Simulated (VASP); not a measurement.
# HfC (WC type) (P-6m2) in VASP: single point with PBE

Aim: the single point of HfC (WC type) with PBE.

Program: VASP 6.6.1. These are calculated values, not measurements. Logs are shortened: lines on timing, memory, paths and dates and some standing lists are left out, and cuts for length are marked.

## 1. The cell of the first run

The structure is hexagonal, space group P-6m2 (No. 187). Conventional cell: a = 3.235 Å, b = 3.235 Å, c = 2.914 Å, α = 90.00°, β = 90.00°, γ = 120.00°. Within 3.1 Å of Hf (site symmetry -6m2) lie 6 C at 2.37 Å and 2 Hf at 2.91 Å. C (site symmetry -6m2) has 6 Hf at 2.37 Å and 2 C at 2.91 Å within 3.1 Å.

## 2. Single point, PBE

File POSCAR:

```
HfC
1.0
    3.2354803994      0.0000000000      0.0000000000
   -1.6177401997      2.8020082193      0.0000000000
    0.0000000000      0.0000000000      2.9143827057
Hf C
1 1
Direct
    0.0000000000      0.0000000000      0.0000000000
    0.3333333333      0.6666666667      0.5000000000
```

File INCAR.step1:

```
SYSTEM = HfC
ALGO = Normal ; EDIFF = 1E-7
ENCUT = 520 ; GGA = PE
ISIF = 2 ; ISMEAR = -1
LASPH = .TRUE. ; LCHARG = .TRUE.
LMAXMIX = 4 ; LREAL = .FALSE.
LWAVE = .FALSE. ; NBANDS = 14
NELM = 80 ; PREC = Accurate
SIGMA = 0.08
```

File KPOINTS.step1:

```
k-points
0
G
  14 14 13
  0 0 0
```

File INCAR.step2:

```
SYSTEM = HfC
ALGO = Normal ; EDIFF = 1E-7
ENCUT = 520 ; GGA = PE
ICHARG = 11 ; ISIF = 2
ISMEAR = -5 ; LASPH = .TRUE.
LCHARG = .FALSE. ; LMAXMIX = 4
LORBIT = 10 ; LREAL = .FALSE.
LWAVE = .FALSE. ; NBANDS = 14
NEDOS = 1001 ; NELM = 80
PREC = Accurate ; SIGMA = 0.08
```

File KPOINTS.step2:

```
k-points
0
G
  21 21 20
  0 0 0
```

Potentials or basis: VASP PAW PBE potentials, release 64 (Hf_pv, C).

On the command line:

```bash
$ cat potpaw_PBE.64/Hf_pv/POTCAR potpaw_PBE.64/C/POTCAR > POTCAR
$ cp INCAR.step1 INCAR
$ cp KPOINTS.step1 KPOINTS
$ mpirun -np 1 vasp_std > vasp.out
$ cp INCAR.step2 INCAR
$ cp KPOINTS.step2 KPOINTS
$ mpirun -np 1 vasp_std > vasp.out
```

OUTCAR:

```text
SYSTEM = HfC
   EDIFF = 1E-7
   ENCUT = 520
   GGA = PE
   ICHARG = 11
   ISIF = 2
   ISMEAR = -5
   LASPH = .TRUE.
   LORBIT = 10
   LREAL = .FALSE.
   NELM = 80
   PREC = Accurate

 ion  position               nearest neighbor table
   1  0.000  0.000  0.000-   2 2.37   2 2.37   2 2.37   2 2.37   2 2.37   2 2.37
   2  0.333  0.667  0.500-   1 2.37   1 2.37   1 2.37   1 2.37   1 2.37   1 2.37

  LATTYP: Found a hexagonal cell.
 ALAT       =     3.2354803994
 C/A-ratio  =     0.9007573361

  Lattice vectors:

 A1 = (   3.2354803994,   0.0000000000,   0.0000000000)
 A2 = (  -1.6177401997,   2.8020082193,   0.0000000000)
 A3 = (   0.0000000000,   0.0000000000,   2.9143827057)

Analysis of symmetry for initial positions (statically):
=====================================================================
 Subroutine PRICEL returns:
 Original cell was already a primitive cell.

 Routine SETGRP: Setting up the symmetry group for a
 hexagonal supercell.

 Subroutine GETGRP returns: Found 12 space group operations
 (whereof 12 operations were pure point group operations)
 out of a pool of 24 trial point group operations.

The static configuration has the point symmetry D_3h.

Analysis of symmetry for dynamics (positions and initial velocities):
=====================================================================
 Subroutine PRICEL returns:
 Original cell was already a primitive cell.

 Routine SETGRP: Setting up the symmetry group for a
 hexagonal supercell.

 Subroutine GETGRP returns: Found 12 space group operations
 (whereof 12 operations were pure point group operations)
 out of a pool of 24 trial point group operations.

The dynamic configuration has the point symmetry D_3h.

 Subroutine INISYM returns: Found 12 space group operations
 (whereof 12 operations are pure point group operations),
 and found     1 'primitive' translations

----------------------------------------------------------------------------------------

                                     Primitive cell

  volume of cell :      26.4213

  direct lattice vectors                    reciprocal lattice vectors
     3.235480399  0.000000000  0.000000000     0.309073113  0.178443445  0.000000000
    -1.617740200  2.802008219  0.000000000     0.000000000  0.356886890  0.000000000
     0.000000000  0.000000000  2.914382706     0.000000000  0.000000000  0.343125835

  length of vectors
     3.235480399  3.235480399  2.914382706     0.356886890  0.356886890  0.343125835

  position of ions in fractional coordinates (direct lattice)
     0.000000000  0.000000000  0.000000000
     0.333333333  0.666666667  0.500000000

  ion indices of the primitive-cell ions
   primitive index   ion index
                 1           1
                 2           2

----------------------------------------------------------------------------------------

 KPOINTS: k-points

Automatic generation of k-mesh.
 Grid dimensions read from file:
 generate k-points for:   21   21   20

 Generating k-lattice:

  Cartesian coordinates                     Fractional coordinates (reciprocal lattice)
     0.014717767  0.008497307  0.000000000     0.047619048 -0.000000000  0.000000000
     0.000000000  0.016994614  0.000000000     0.000000000  0.047619048  0.000000000
     0.000000000  0.000000000  0.017156292     0.000000000  0.000000000  0.050000000

  Length of vectors
     0.016994614  0.016994614  0.017156292

  Shift w.r.t. Gamma in fractional coordinates (k-lattice)
     0.000000000  0.000000000  0.000000000

 TETIRR: Found   8960 inequivalent tetrahedra from    52920

 Subroutine IBZKPT returns following result:
 ===========================================

 Found    528 irreducible k-points:

 Following reciprocal coordinates:
            Coordinates               Weight
  0.000000  0.000000  0.000000      1.000000
  0.047619 -0.000000  0.000000      6.000000
  0.095238 -0.000000  0.000000      6.000000
  0.142857  0.000000  0.000000      6.000000
  0.190476 -0.000000  0.000000      6.000000
  0.238095 -0.000000  0.000000      6.000000
[... 16 lines left out ...]
  0.142857  0.095238  0.000000     12.000000
  0.190476  0.095238  0.000000     12.000000
 [... further k-points ...]
   k-points           NKPTS =    528   k-points in BZ     NKDIM =    528   number of bands    NBANDS=     14
   number of dos      NEDOS =   1001   number of ions     NIONS =      2
   total plane-waves  NPLWV =  13824
   dimension x,y,z NGX =    24 NGY =   24 NGZ =   24
   dimension x,y,z NGXF=    48 NGYF=   48 NGZF=   48
   ions per type =               1   1
   NGX,Y,Z   is equivalent  to a cutoff of  12.33, 12.33, 13.69 a.u.
   NGXF,Y,Z  is equivalent  to a cutoff of  24.66, 24.66, 27.38 a.u.
 SYSTEM =  HfC
   PREC   = accura    normal or accurate (medium, high low for compatibility)
   ISTART =      0    job   : 0-new  1-cont  2-samecut
   ICHARG =     11    charge: 1-file 2-atom 10-const
   ISPIN  =      1    spin polarized calculation?
   LNONCOLLINEAR =      F non collinear calculations
   LSORBIT =      F    spin-orbit coupling
   LASPH  =      T    aspherical Exc in radial PAW
   ENCUT  =  520.0 eV  38.22 Ry    6.18 a.u.   6.02  6.02  5.42*2*pi/ulx,y,z
   NELM   =     80;   NELMIN=  2; NELMDL=  0     # of ELM steps
   EDIFF  = 0.1E-06   stopping-criterion for ELM
   LREAL  =      F    real-space projection
   EDIFFG = 0.1E-05   stopping-criterion for IOM
   NSW    =      0    number of steps for IOM
   IBRION =     -1    ionic relax: 0-MD 1-quasi-New 2-CG
   NFREE  =      0    steps in history (QN), initial steepest desc. (CG)
   ISIF   =      2    stress and relaxation
   ISYM   =      2    0-nonsym 1-usesym 2-fastsym
   POTIM  = 0.5000    time-step for ionic-motion
   TEBEG  =    0.0;   TEEND  =   0.0 temperature during run
   PSTRESS=    0.0 pullay stress
   NELECT =      14.0000    total number of electrons
   NUPDOWN=      -1.0000    fix difference up-down
   EMIN   =  10.00;   EMAX   =-10.00  energy-range for DOS
   EFERMI =   0.00;   METHOD = LEGACY
   ISMEAR =    -5;   SIGMA  =   0.08  broadening in eV -4-tet -1-fermi 0-gaus
   EFERMI_NEDOS =   21; number of points for ismear=-14 and -15
   IALGO  =     38    algorithm
   IMIX   =      4    mixing-type and parameters
     AMIX     =   0.40;   BMIX     =  1.00
     AMIX_MAG =   1.60;   BMIX_MAG =  1.00
  volume/ion in A,a.u.               =      13.21        89.15
  Fermi-wavevector in a.u.,A,eV,Ry     =   1.324746  2.503407 23.877568  1.754952
  Thomas-Fermi vector in A             =   2.454258
   LORBIT       =     10    0 simple, 1 ext, 2 COOP (PROOUT), +10 PAW based schemes
   GGA     = PE    functional components
   LHFCALC =     F    Hartree Fock is set to
   AEXX    =    0.0000 exact exchange contribution
   IVDW    =     0    specifies the selected vdW correction
   LEPSILON=     F    determine dielectric tensor
   LRPA    =     F    only Hartree local field effects (RPA)
 non-spin polarized calculation
 Fermi weights with tetrahedron method with Bloechl corrections
  energy-cutoff  :      520.00
  volume of cell :       26.42
 maximum number of plane-waves:       729

 number of electron      14.0000000 magnetization

 Free energy of the ion-electron system (eV)
  ---------------------------------------------------
  ext. energy  EPLUGINS =         0.00000000
  ---------------------------------------------------
  free energy    TOTEN  =       -19.51708543 eV

  energy without entropy =      -19.51708543  energy(sigma->0) =      -19.51708543

 E-fermi :   5.4209     XC(G=0): -11.9795

 val. band max:        5.4506955693   @ k =   0.1905   0.1905   0.0000
 cond. band min:       5.3922890733   @ k =   0.3333  -0.0000   0.0000
 fundamental gap:     -0.0584064960
 Fermi energy:         5.4208571394

 k-point     1 :       0.0000    0.0000    0.0000
  band No.  band energies     occupation
      1     -24.3150      2.00000
      2     -24.3150      2.00000
      3     -23.9057      2.00000
      4      -6.4084      2.00000
      5       3.9225      2.00000
      6       3.9225      2.00000
      7       4.3457      2.00000
      8       7.1287      0.00000
      9      10.3534      0.00000
     10      11.7063      0.00000
     11      11.7063      0.00000
     12      12.2065      0.00000
     13      12.2065      0.00000
     14      19.0668      0.00000

 k-point     2 :       0.0476   -0.0000    0.0000
  band No.  band energies     occupation
      1     -24.3289      2.00000
      2     -24.3181      2.00000
      3     -23.9041      2.00000
      4      -6.3616      2.00000
      5       3.7891      2.00000
      6       3.9604      2.00000
      7       4.3939      2.00000
      8       7.0529      0.00000
      9      10.5250      0.00000
     10      11.6883      0.00000
     11      11.7930      0.00000
     12      12.0985      0.00000
     13      12.1813      0.00000
     14      19.0471      0.00000
[... 343 lines left out ...]
      1     -24.5329      2.00000
      2     -24.3733      2.00000
      3     -23.8794      2.00000
      4      -5.5960      2.00000
      5       2.4011      2.00000
      6       4.4909      2.00000
      7       4.8928      2.00000
      8       6.1339      0.00000
      9      10.8172      0.00000
     10      11.3171      0.00000
     11      11.8866      0.00000
     12      12.7465      0.00000
     13      12.9174      0.00000
     14      18.8795      0.00000

 k-point    24 :       0.1905    0.0952    0.0000
  band No.  band energies     occupation
      1     -24.6106      2.00000
      2     -24.3970      2.00000
      3     -23.8694      2.00000
      4      -5.2654      2.00000
      5       1.9897      2.00000
      6       4.6185      2.00000
      7       5.1021      2.00000
      8       5.8505      0.00000
      9      10.4862      0.00000
     10      11.1553      0.00000
     11      11.8535      0.00000
     12      13.2634      0.00000
     13      13.4613      0.00000
     14      18.9750      0.00000

 [... further k-points ...]

------------------------ aborting loop because EDIFF is reached ----------------------------------------

  FORCE on cell =-STRESS in cart. coord.  units (eV):
  Direction    XX          YY          ZZ          XY          YZ          ZX
  --------------------------------------------------------------------------------------
  -------------------------------------------------------------------------------------
  Total       -0.1089409     -0.1089409     -0.1949661      0.0000000      0.0000000      0.0000000
  in kB       -6.6061239     -6.6061239    -11.8226549      0.0000000      0.0000000      0.0000000
  external PRESSURE =      -8.3449676 kB  Pullay stress =       0.0000000 kB

 VOLUME and BASIS-vectors are now :
 -----------------------------------------------------------------------------
  energy-cutoff  :      520.00
  volume of cell :       26.42
      direct lattice vectors                 reciprocal lattice vectors
     3.235480399  0.000000000  0.000000000     0.309073113  0.178443445  0.000000000
    -1.617740200  2.802008219  0.000000000     0.000000000  0.356886890  0.000000000
     0.000000000  0.000000000  2.914382706     0.000000000  0.000000000  0.343125835

 POSITION                                       TOTAL-FORCE (eV/Angst)
 -----------------------------------------------------------------------------------
      0.00000      0.00000      0.00000        -0.000000      0.000000      0.000000
     -0.00000      1.86801      1.45719         0.000000     -0.000000      0.000000
 -----------------------------------------------------------------------------------
    total drift:                                0.000059     -0.000034     -0.000000

  FREE ENERGIE OF THE ION-ELECTRON SYSTEM (eV)
  ---------------------------------------------------
  free  energy   TOTEN  =       -19.5170854315 eV

  energy  without entropy=      -19.5170854315  energy(sigma->0) =      -19.51708543

 total charge

# of ion       s       p       d       tot
------------------------------------------
    1        0.338   6.547   1.663   8.548
    2        0.869   1.483   0.000   2.352
--------------------------------------------------
tot          1.208   8.030   1.663  10.900
```

Wall time 80 s (1 thread of Intel Xeon Platinum 8488C (Sapphire Rapids), shared host); peak memory 0.31 GiB.

Results:

| Quantity | Value |
| --- | --- |
| Valence electrons inside the program's atomic spheres | Hf 8.55; C 2.35 |

Levels at points of the mesh, in eV from the Fermi level:
| k point | band 3 | band 4 | band 5 | band 6 | band 7 | band 8 | band 9 | band 10 | band 11 | band 12 |
| --- | --- | --- | --- | --- | --- | --- | --- | --- | --- | --- |
| (0.00, 0.00, 0.00) | -29.33 | -11.83 | -1.50 | -1.50 | -1.08 | 1.71 | 4.93 | 6.29 | 6.29 | 6.79 |
| (0.00, 0.00, 0.50) | -29.64 | -8.42 | -5.96 | -0.36 | -0.36 | 2.19 | 2.19 | 5.37 | 5.37 | 6.19 |

Caveat: spin-orbit coupling is left out, which moves the levels of the heavy elements.
